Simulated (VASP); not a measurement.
Write the native input for VASP 6.6.1 that does the following.

```yaml
Task: single point
Functional: PBE
Dispersion: D3(BJ)
Potentials_or_basis: VASP PAW PBE potentials, release 64 (Zn, O, C, H)
Cutoff: 520 eV
k_mesh: 1 × 1 × 1
Occupations: gaussian, width 0.03 eV
Spin: no spin polarisation
Dipole_correction: no
Further_INCAR_settings: LREAL = Auto; ALGO = Normal; EDIFF = 1e-06; NBANDS = 256; NELMDL = -8
```

The structure of Zn24H4CO25 lies in POSCAR:

```
Zn24H4CO25
1.0
    9.7500000000      0.0000000000      0.0000000000
    0.0000000000     10.4140000000      0.0000000000
    0.0000000000      0.0000000000     19.2527770000
Zn O C H
24 25 1 4
Direct
    0.1666669744      0.0000000000      0.1298509820
    0.0000000000      0.2500000000      0.1785819781
    0.0005463590      0.0015197811      0.2828728552
    0.1671430769      0.2694624544      0.3111460752
    0.1666669744      0.5000000000      0.1298509820
    0.0000000000      0.7500000000      0.1785819781
   -0.0001497436      0.5017468792      0.2828016447
    0.1673176410      0.7686884963      0.3095883259
    0.5000000000      0.0000000000      0.1298509820
    0.3333330256      0.2500000000      0.1785819781
    0.3348347692      0.0004597657      0.2821857855
    0.4999175385      0.2697442865      0.3110382466
    0.5000000000      0.5000000000      0.1298509820
    0.3333330256      0.7500000000      0.1785819781
    0.3330845128      0.5031370271      0.2815047928
    0.5010616410      0.7617367966      0.3197954248
    0.8333330256      0.0000000000      0.1298509820
    0.6666669744      0.2500000000      0.1785819781
    0.6650083077      0.0003447283      0.2824839762
    0.8329733333      0.2679911657      0.3109910326
    0.8333330256      0.5000000000      0.1298509820
    0.6666669744      0.7500000000      0.1785819781
    0.6664041026      0.5028123680      0.2826617168
    0.8322044103      0.7690507970      0.3110501929
    0.1666669744      0.1885000000      0.1298509820
    0.0000000000      0.4385000000      0.1785819781
    0.0005308718      0.1905262147      0.2806779510
    0.1672386667      0.4460617438      0.3265817186
    0.1666669744      0.6885000000      0.1298509820
    0.0000000000      0.9385000000      0.1785819781
   -0.0005098462      0.6905835414      0.2806362428
    0.1675056410      0.9449603418      0.3265644224
    0.5000000000      0.1885000000      0.1298509820
    0.3333330256      0.4385000000      0.1785819781
    0.3334091282      0.1903243710      0.2805973912
    0.4990950769      0.4464009987      0.3268916998
    0.5000000000      0.6885000000      0.1298509820
    0.3333330256      0.9385000000      0.1785819781
    0.3342004103      0.6913874592      0.2795171315
    0.4996938462      0.9450027847      0.3266790552
    0.8333330256      0.1885000000      0.1298509820
    0.6666669744      0.4385000000      0.1785819781
    0.6660406154      0.1901793739      0.2805304918
    0.8329940513      0.4446149414      0.3259943747
    0.8333330256      0.6885000000      0.1298509820
    0.6666669744      0.9385000000      0.1785819781
    0.6664797949      0.6910702900      0.2796509304
    0.8331940513      0.9458608604      0.3260554049
    0.4892060513      0.7466893605      0.4300460136
    0.3788658462      0.6739357596      0.4608954334
    0.4746259487      0.8386026503      0.4371302903
    0.3870860513      0.6763721913      0.5177561138
    0.3898985641      0.5753242750      0.4419839798
    0.2782013333      0.7117588823      0.4450602633
```

The input as run:

INCAR

```
PREC = Accurate
ENCUT = 520
EDIFF = 1E-6
ISMEAR = 0
SIGMA = 0.03
LREAL = Auto
LASPH = T
NELM = 120
ALGO = Normal
ISIF = 2
LWAVE = F
LCHARG = T
GGA = PE
IVDW = 12
LELF = T
LVHAR = T
NBANDS = 256
GGA_COMPAT = F
NELMDL = -8
```

KPOINTS

```
Automatic mesh
0
Gamma
  1 1 1
```

Potentials or basis: VASP PAW PBE potentials, release 64 (Zn, O, C, H).

Launch:

```bash
$ cat potpaw_PBE.64/Zn/POTCAR potpaw_PBE.64/O/POTCAR potpaw_PBE.64/C/POTCAR potpaw_PBE.64/H/POTCAR > POTCAR
$ mpirun -np 1 vasp_gam > vasp.out
```

It gave:

```yaml
Largest_force: 1.576 eV/Å
Band_gap_on_the_k_mesh: 0.85 eV
Dispersion_energy_per_atom: -0.135 eV
```

Caveat: the k points lie up to 0.64 Å⁻¹ apart.

Wall time 17 min on 1 thread of Intel(R) Xeon(R) 6975P-C (Granite Rapids), on a shared host, peak memory 1.7 GiB.
